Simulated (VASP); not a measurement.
Wanted: the native input for a VASP 6.6.1 run.

- Task: single point
- Functional: PBE
- Potentials or basis: VASP PAW PBE potentials, release 64 (In_d, O, C)
- Cutoff: 520 eV
- k mesh: 1 × 1 × 1, shifted
- Occupations: fermi-dirac, width 0.01 eV
- Spin: no spin polarisation
- Dipole correction: no
- Further INCAR settings: LREAL = Auto; ALGO = Normal; EDIFF = 1e-06; NBANDS = 204

The structure of In16CO24 (a cell with a defect) lies in POSCAR:

```
In16CO24
1.0
   -5.1442825100      5.1442825100      5.1442825100
    5.1442825100     -5.1442825100      5.1442825100
    5.1442825100      5.1442825100     -5.1442825100
In O C
16 24 1
Direct
    0.3206676532      0.5936776400      0.7805495698
    0.7369239525      0.4730188312      0.2645670212
    0.0101726528      0.5041848878      0.0076878554
   -0.0120742786     -0.0520393271      0.4748954777
    0.7723282095      0.2847112298      0.5404433941
    0.2700449474      0.7254016460      0.4738976709
    0.7989248242      0.0313506305      0.7519897075
    0.2317280394      0.9732803341      0.2511983931
    0.5399757876      0.7501748772      0.2849173810
    0.7618054592      0.7910039917      0.0274497949
    0.5237974382      0.0288582518      0.0175124519
    0.5070039398      0.4955680399      0.5002858018
    0.2685224805      0.2326355517      0.9678468261
    0.4996912582      0.2531546426      0.7250991742
    0.9920217232      0.2560834280      0.2270257315
    0.0419941944      0.7588983483      0.7911343306
    0.5502109370      0.7711799444      0.5496060907
    0.7818574295      0.5477160312      0.5406762740
    0.5431312325      0.2657120789      0.9821601924
    0.7655117098      0.7095961376      0.2406888614
    0.2467769796      0.4722446707      0.4748717620
    0.2867857660      0.0267626243      0.0482499745
    0.4689774512      0.4690032080      0.2357052704
    0.9684975486      0.7313959707      0.9956217393
    0.7657456589      0.2409967760      0.2861455406
    0.9841922542      0.5209707077      0.2487879500
    0.2583002581      0.9773342522      0.5231318449
    0.0571013546      0.2757632376      0.0136690588
    0.0435266725      0.5090916945      0.7743404434
    0.7375071242      1.0010718676      0.9565667302
    0.2837510376      0.7432120014      0.2330494093
    1.0044022641      0.9554742552      0.7235083790
    0.7488132684      0.2611179494      0.7749447065
    0.2851673673      0.8025759651      0.7419073491
    0.1392307865      0.2333449801      0.6015931267
    0.5272100618      0.8066105413      0.0644626339
    0.0167920405      0.0331444666      0.2565180854
    0.7708096304      0.0262617770      0.4905649126
    0.5603215792      0.5325766994      0.7756559816
    0.4824600895      0.2271520854      0.4613977742
    0.2441907103      0.3364058052      0.7693396489
```

These files were run (other wordings do the same):

INCAR

```
PREC = Accurate
ENCUT = 520
EDIFF = 1E-6
ISMEAR = -1
SIGMA = 0.01
LREAL = Auto
LASPH = True
NELM = 120
ALGO = Normal
ISIF = 2
LWAVE = False
LCHARG = False
GGA = PE
NBANDS = 204
GGA_COMPAT = False
```

KPOINTS

```
Automatic mesh
0
Gamma
  1 1 1
  0.25 0.25 0.25
```

Potentials or basis: VASP PAW PBE potentials, release 64 (In_d, O, C).

Run with:

```sh
$ cat potpaw_PBE.64/In_d/POTCAR potpaw_PBE.64/O/POTCAR potpaw_PBE.64/C/POTCAR > POTCAR
$ mpirun -np 1 vasp_std > vasp.out
```

It gave:

The pressure is 4.5 GPa and the largest force is 1.355 eV/Å. The band gap on the k mesh is 0.93 eV.

Caveat: the k points lie up to 0.86 Å⁻¹ apart, too coarse for converged energies, forces and pressures; spin-orbit coupling is left out, which moves the levels of the heavy elements.

Run time: 7.2 min on 1 thread of Intel Xeon 8259CL, on a shared host, peak memory 0.71 GiB.
